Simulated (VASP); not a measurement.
Wanted: the native input for a VASP 6.6.1 run.

* Task: single point
* Functional: PBE
* Potentials or basis: VASP PAW PBE potentials, release 64 (Al, N)
* Cutoff: 600 eV
* k mesh: 9 × 9 × 6
* Occupations: gaussian, width 0.02 eV
* Spin: no spin polarisation
* Dipole correction: no
* Further INCAR settings: ALGO = Normal; EDIFF = 1e-06; NBANDS = 16

The structure of AlN lies in POSCAR:

```
AlN
1.0
    3.1590245340      0.0000000000      0.0000000000
   -1.5795122670      2.7357954977      0.0000000000
    0.0000000000      0.0000000000      5.0727444175
Al N
2 2
Direct
    0.3333333333      0.6666666667     -0.0005764396
    0.6666666667      0.3333333333      0.4994235604
    0.3333333333      0.6666666667      0.3805764396
    0.6666666667      0.3333333333      0.8805764396
```

One way to write it, as run:

INCAR

```
  PREC = Accurate
  ENCUT = 600
  EDIFF = 1E-6
  ISMEAR = 0
  SIGMA = 0.02
  LREAL = False
  LASPH = True
  NELM = 120
  ALGO = Normal
  ISIF = 2
  LWAVE = False
  LCHARG = False
  GGA = PE
  NBANDS = 16
  GGA_COMPAT = False
```

KPOINTS

```
Automatic mesh
0
Gamma
  9 9 6
```

Potentials or basis: VASP PAW PBE potentials, release 64 (Al, N).

Run with:

```bash
$ cat potpaw_PBE.64/Al/POTCAR potpaw_PBE.64/N/POTCAR > POTCAR
$ mpirun -np 1 vasp_std > vasp.out
```

Results of the run:

```json
{
 "Pressure": "-5.7 GPa",
 "Largest force": "0.004 eV/Å",
 "Band gap on the k mesh": "3.80 eV"
}
```

Caveat: the cell stands under tension.

Wall time 37 s on 1 thread of Intel Xeon 8481C, with other jobs on the host, peak memory 0.19 GiB.
